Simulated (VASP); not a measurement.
Write the native input for VASP 6.6.1 that does the following.

```yaml
Task: single point
Functional: PBE
Potentials_or_basis: VASP PAW PBE potentials, release 64 (Cr_pv)
Cutoff: 500 eV
k_mesh: 10 × 10 × 10
Occupations: gaussian, width 0.1 eV
Spin: no spin polarisation
Dipole_correction: no
Further_INCAR_settings: ALGO = Normal; EDIFF = 1e-06; NBANDS = 12
```

The structure of Cr lies in POSCAR:

```
Cr
1.0
   -1.4244740882      1.4244740882      1.4244740882
    1.4244740882     -1.4244740882      1.4244740882
    1.4244740882      1.4244740882     -1.4244740882
Cr
1
Direct
    0.0000000000      0.0000000000      0.0000000000
```

One way to write it, as run:

INCAR

```
SYSTEM = Cr
PREC     = Accurate       ! precision mode
ENCUT    = 500            ! plane-wave cutoff, eV
EDIFF    = 1E-6           ! SCF threshold, eV
ISMEAR   = 0              ! smearing method
SIGMA    = 0.1            ! smearing width, eV
LREAL    = .FALSE.        ! projectors in reciprocal space
LASPH    = .TRUE.         ! aspherical terms in the spheres
NELM     = 120            ! most SCF steps
ALGO     = Normal         ! electronic algorithm
ISIF     = 2              ! what is computed and relaxed
LWAVE    = .FALSE.        ! write WAVECAR
LCHARG   = .FALSE.        ! write CHGCAR
GGA      = PE             ! functional
NBANDS   = 12             ! bands
GGA_COMPAT= .FALSE.
```

KPOINTS

```
regular mesh
0
G
  10 10 10
  0 0 0
```

Potentials or basis: VASP PAW PBE potentials, release 64 (Cr_pv).

The run is started by

```bash
$ cat potpaw_PBE.64/Cr_pv/POTCAR > POTCAR
$ mpirun -np 1 vasp_std > vasp.out
```

Results of the run:

```json
{"Pressure": "-0.5 GPa", "Band gap on the k mesh": "zero (bands 6 and 7 overlap by 3.34 eV)"}
```

Caveat: an empty level that is flat over the whole mesh can mark a ghost state of the potentials, or a narrow d or f band; the run has no spin polarisation.

Wall time 5.1 s on 1 thread of Intel(R) Xeon(R) 6975P-C (Granite Rapids), on a shared host, peak memory 0.11 GiB.
